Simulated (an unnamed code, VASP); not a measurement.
**TiO2: VASP beside the unnamed code**

```xyz
3
Lattice="1.3987 0.8076 5.9526 -1.3987 0.8076 5.9526 0.0000 -1.6151 5.9526" Properties=species:S:1:pos:R:3 pbc="T T T"
Ti    0.0000    0.0000    0.0000
O     0.0000    0.0000   10.7460
O     0.0000    0.0000    7.1117
```

Alike in both runs: task single point; functional PBE; dispersion D3(BJ); k mesh 9 × 9 × 9; occupations gaussian, width 0.05 eV; no spin polarisation; Hubbard terms Ti d U = 4.0 eV.

|  | VASP | unnamed code |
| --- | --- | --- |
| version | VASP 6.6.1 | unnamed code |
| potentials or method | VASP PAW PBE potentials, release 64 (Ti_sv, O_h) | scalar-relativistic, plane waves, PAW |
| plane-wave cutoff (eV) | 1340 | 520 |
| valence electrons in the cell | 24 | 24 |

The unnamed code gave:

* gap on the k mesh at the Fermi level (eV): 2.39
* least direct gap on the mesh (eV): 3.18
* pressure (GPa): 5.7
* traceless stress, the component that is largest in VASP (GPa): -30.08
* rms of the force components (eV/Å): 1.155

Task: Estimate VASP's values.

Result: gap on the k mesh at the Fermi level (eV): 2.47; least direct gap on the mesh (eV): 3.26; pressure (GPa): 9.3; traceless stress, the component that is largest in VASP (GPa): -29.78; rms of the force components (eV/Å): 0.947.

The programs project onto different local orbitals, so the same U acts differently, and such runs can settle in different states. Atom by atom the forces differ by 0.208 eV/Å (rms over components).

Cost of the runs:

- unnamed code: 14 s of wall time on 1 thread of an Arm Neoverse N1, started by `dft run input.yaml --threads 1 --pin off --max-ram 2048MiB --backend cpu --events-out ev --progress --plain --runs-dir out`.

Each run was timed once on a shared host, so it is rough. A run may also have computed things that aren't shown. The unnamed code was a development build. These times show the scale of the cost.
